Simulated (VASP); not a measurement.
Here is a VASP 6.6.1 calculation.

INCAR

```
SYSTEM = InP
ALGO = Normal ; EDIFF = 1E-6
ENCUT = 520 ; GGA = PE
ISIF = 2 ; ISMEAR = -1
LASPH = .TRUE. ; LCHARG = .TRUE.
LELF = .TRUE. ; LREAL = .FALSE.
LVHAR = .TRUE. ; LWAVE = .FALSE.
NBANDS = 16 ; NELM = 60
PREC = Accurate ; SIGMA = 0.03
```

Contents of KPOINTS:

```
k-points
0
G
  11 11 11
  0 0 0
```

POSCAR

```
InP
1.0
    0.0000000000      2.8835500000      2.8550000000
    2.8835500000      0.0000000000      2.8550000000
    2.8835500000      2.8835500000      0.0000000000
In P
1 1
Direct
    0.0000000000      0.0000000000      0.0000000000
    0.5000000000      0.5000000000      0.5000000000
```

Potentials or basis: VASP PAW PBE potentials, release 64 (In_d, P).

Run with:

```console
$ cat potpaw_PBE.64/In_d/POTCAR potpaw_PBE.64/P/POTCAR > POTCAR
$ mpirun -np 1 vasp_std > vasp.out
```

(1) Predict the band gap on the k mesh.

(2) What does it give for the pressure?

Answers

(1) zero (bands 9 and 10 overlap by 2.26 eV).

(2) -6.3 GPa.

Caveat: the cell differs from its parent crystal (equal xx and yy strain of +1 %); the cell stands under tension; spin-orbit coupling is left out, which moves the levels of the heavy elements.

Timing: the PBE single point behind this (2 atoms in its input) needed 54 s on one MPI rank of Intel Xeon 6975P-C (Granite Rapids). The host was shared with other jobs.
